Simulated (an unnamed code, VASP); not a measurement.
# RbGe4: VASP beside the unnamed code

Contents of INCAR:

```
SYSTEM = RbGe4
PREC     = Accurate       ! precision mode
ENCUT    = 520            ! plane-wave cutoff, eV
EDIFF    = 1E-6           ! SCF threshold, eV
ISMEAR   = 0              ! smearing method
SIGMA    = 0.1            ! smearing width, eV
LREAL    = .FALSE.        ! projectors in reciprocal space
LASPH    = .TRUE.         ! aspherical terms in the spheres
NELM     = 80             ! most SCF steps
ALGO     = Normal         ! electronic algorithm
ISIF     = 2              ! what is computed and relaxed
LWAVE    = .FALSE.        ! write WAVECAR
LCHARG   = .TRUE.         ! write CHGCAR
GGA      = PE             ! functional
LELF     = .TRUE.         ! ELF
LVHAR    = .TRUE.       
NBANDS   = 40             ! bands
```

Contents of KPOINTS:

```
Automatic mesh
0
G
  6 6 4
  0 0 0
```

File POSCAR:

```
RbGe4
1.0
    1.8686966400     -6.1259343000      0.0000000000
    1.8686966400      6.1259343000      0.0000000000
    0.0000000000      0.0000000000      3.8874153900
Rb Ge
1 4
Direct
    0.5000000000      0.5000000000      0.0000000000
    0.0940261200      0.9059738800      0.5000000000
    0.9059738800      0.0940261200      0.5000000000
    0.1949989000      0.8050011000      0.0000000000
    0.8050011000      0.1949989000      0.0000000000
```

Input for the unnamed code:

```yaml
crystal:
  lattice:
    - [1.86869664, -6.1259343, 0.0]
    - [1.86869664, 6.1259343, 0.0]
    - [0.0, 0.0, 3.88741539]
  atoms:
    - { symbol: Rb, position: [0.5, 0.5, 0.0] }
    - { symbol: Ge, position: [0.09402612, 0.90597388, 0.5] }
    - { symbol: Ge, position: [0.90597388, 0.09402612, 0.5] }
    - { symbol: Ge, position: [0.1949989, 0.8050011, 0.0] }
    - { symbol: Ge, position: [0.8050011, 0.1949989, 0.0] }
basis:
  ecutwfc: 420
kpoints:
  mp_grid: { grid: [6, 6, 4] }
hamiltonian:
  xc: pbe
scf:
  occupations: { method: gaussian, width: 0.1 }
  lower_state_search: "off"
output:
  forces: true
  stress: true
  eigenvalues: true
```

Alike in both runs: task single point; functional PBE; k mesh 6 × 6 × 4; occupations gaussian, width 0.1 eV; no spin polarisation.

```csv
,VASP,unnamed code
version,VASP 6.6.1,unnamed code
potentials or method,"VASP PAW PBE potentials, release 64 (Rb_sv, Ge_d)","scalar-relativistic, plane waves, PAW"
plane-wave cutoff (eV),520,420
valence electrons in the cell,65,65
```

|  | VASP | unnamed code | unnamed code less VASP |
| --- | --- | --- | --- |
| gap on the k mesh at the Fermi level (eV) | none | none | - |
| rms of the force components (eV/Å) | 0.436 | 0.430 | -0.0059 |

Atom by atom the forces differ by 0.006 eV/Å (rms over components). A gap of «none» marks a metal or a gap that the smearing closes.

The k mesh is coarse, so the values compare programs but aren't converged.

Run times:

- unnamed code: 7.8 s of wall time on 1 thread of an Arm Neoverse V2, started by `dft run input.yaml --threads 1 --pin off --max-ram 2560MiB --backend cpu --events-out ev --progress --plain --runs-dir out`.

Each time is that of a single run on a host shared with other jobs, which can slow it. A run may also have computed things that aren't shown. The unnamed code was a development build.
